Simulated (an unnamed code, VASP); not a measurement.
# One calculation of Zr3O, two programs

```
CELL_PARAMETERS angstrom
5.53634 0.00000 0.00000
-2.76817 4.79461 0.00000
0.00000 0.00000 5.09398
ATOMIC_POSITIONS crystal
Zr 0.33794 0.00000 0.00000
Zr 0.33794 0.33794 0.50000
Zr 0.00000 0.33794 0.00000
Zr 0.66206 0.00000 0.50000
Zr 0.66206 0.66206 0.00000
Zr 0.00000 0.66206 0.50000
O 0.33333 0.66667 0.25000
O 0.66667 0.33333 0.75000
```

Alike in both runs: functional r2SCAN; k mesh 7 × 7 × 7; occupations fermi-dirac, width 0.1 eV; no spin polarisation.

The unnamed code relaxed the structure, and its values are those at the end. VASP's run is a single point on that final structure, the one shown.

|  | VASP | unnamed code |
| --- | --- | --- |
| version | VASP 6.6.1 | unnamed code |
| potentials or method | VASP PAW PBE potentials, release 64 (Zr_sv, O), cutoff 520 eV | PAW plane waves |
| valence electrons in the cell | 84 | 84 |

The unnamed code gave:

| Quantity | Value |
| --- | --- |
| pressure (GPa) | 9.7 |
| rms of the force components (eV/Å) | 0.001 |

Question: Which values does VASP return?

Answer: Pressure (GPa): 9.8; rms of the force components (eV/Å): 0.007.

VASP's potentials were made for PBE, not for r2SCAN. The functional is the same, so the differences come from potentials, cutoffs and numerics. The unnamed code's warnings: stress scf threshold loose.

How long it took:

|  | unnamed code | VASP |
| --- | --- | --- |
| wall time | 78 s | not given |
| run on | 2 threads | 1 core |
| processor | Intel Xeon Platinum 8375C (Ice Lake) | Intel Xeon 6975P-C (Granite Rapids) |
| launch command | `dft run input.yaml --threads 2 --pin off --max-ram 5632MiB --backend cpu --events-out ev --progress --plain --runs-dir out` | `mpirun -np 1 vasp_std > vasp.out` |

Each time is that of a single run on a host shared with other jobs, which can slow it. The unnamed code's time covers its whole relaxation, of 4 steps. The unnamed code was a development build. These times show the scale of the cost.
